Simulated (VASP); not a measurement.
Here is a VASP 6.6.1 calculation.

INCAR

```
SYSTEM = LuBAu3
PREC     = Accurate       ! precision mode
ENCUT    = 520            ! plane-wave cutoff, eV
EDIFF    = 1E-6           ! SCF threshold, eV
ISMEAR   = 0              ! smearing method
SIGMA    = 0.0143         ! smearing width, eV
LREAL    = .False.        ! projectors in reciprocal space
LASPH    = .True.         ! aspherical terms in the spheres
NELM     = 120            ! most SCF steps
ALGO     = Normal         ! electronic algorithm
ISIF     = 2              ! what is computed and relaxed
LWAVE    = .False.        ! write WAVECAR
LCHARG   = .False.        ! write CHGCAR
GGA      = RE             ! functional
NBANDS   = 38             ! bands
GGA_COMPAT= .False.
```

File KPOINTS:

```
Automatic mesh
0
Gamma
  5 4 4
  0.5 0.5 0.5
```

Contents of POSCAR:

```
LuBAu3
1.0
    4.0184630000     -0.0189990000      0.1689230000
    0.6527060000      4.9094710000     -0.2385170000
    0.7383150000      0.3592410000      4.4096460000
Au Lu B
3 1 1
Direct
    0.2826430000      0.2475330000      0.1748870000
    0.8227170000      0.4314390000      0.8684600000
    0.1798980000      0.7956300000      0.9726730000
    0.7464770000      0.9689120000      0.5378990000
    0.3431730000      0.4764930000      0.5784000000
```

Potentials or basis: VASP PAW PBE potentials, release 64 (Au, Lu, B).

Launch:

```bash
$ cat potpaw_PBE.64/Au/POTCAR potpaw_PBE.64/Lu/POTCAR potpaw_PBE.64/B/POTCAR > POTCAR
$ mpirun -np 1 vasp_std > vasp.out
```

Estimate the largest force.

2.883 eV/Å.

What does it give for the band gap on the k mesh?

Zero (an odd number of electrons rules out a gap without spin polarisation).

Estimate the pressure.

15.9 GPa.

Forces on the atoms (eV/Å):
```
Au   0.621  0.339  2.722
Au  -1.140 -0.145 -2.644
Au   0.973  0.147 -0.067
Lu  -0.454 -0.299 -0.165
B    0.000 -0.042  0.153
```

Caveat: the PAW data sets were made with another functional, which shifts forces and pressure a little; spin-orbit coupling is left out, which moves the levels of the heavy elements.

The revPBE single point behind this (5 atoms in its input) took 2 min (wall time) on one MPI rank of Intel Xeon Platinum 8375C (Ice Lake). The host was shared with other jobs.
